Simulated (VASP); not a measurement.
Nb:

```
CELL_PARAMETERS angstrom
-1.66395 1.66395 1.66395
1.66395 -1.66395 1.66395
1.66395 1.66395 -1.66395
ATOMIC_POSITIONS crystal
Nb 0.00000 0.00000 0.00000
```

Base run:

| Property | Result |
| --- | --- |
| Program | VASP 6.6.1 |
| Functional | PBE |
| Potentials or basis | VASP PAW PBE potentials, release 64 (Nb_sv) |
| Cutoff | 500 eV |
| k mesh | 8 × 8 × 8 |
| Occupations | fermi-dirac, width 0.05 eV |
| Spin | non-collinear spin, zero start, spin-orbit coupling |
| Starting moments | [[0.0, 0.0, 0.0]] μB |

Its results: pressure -2.7 GPa; net moment 0.00 μB per cell.

Question: The run is repeated on the same cell with these changes: functional from PBE to PBEsol. What comes out?

Answer: Pressure -8.5 GPa; net moment 0.00 μB per cell.

PBEsol binds more tightly than PBE, so the same cell stands under less pressure.

Caveats: the cell stands under tension (at least some runs); the PAW data sets were made with another functional, which shifts forces and pressure a little (at least some runs).

Run times: of two timed runs behind this, the shorter took 23 s of wall time and the longer 33 s, on one MPI rank of Intel Xeon Platinum 8259CL (Skylake/Cascade Lake) or Intel Xeon Platinum 8559C (Emerald Rapids). The hosts were shared with other jobs, which can slow a run.
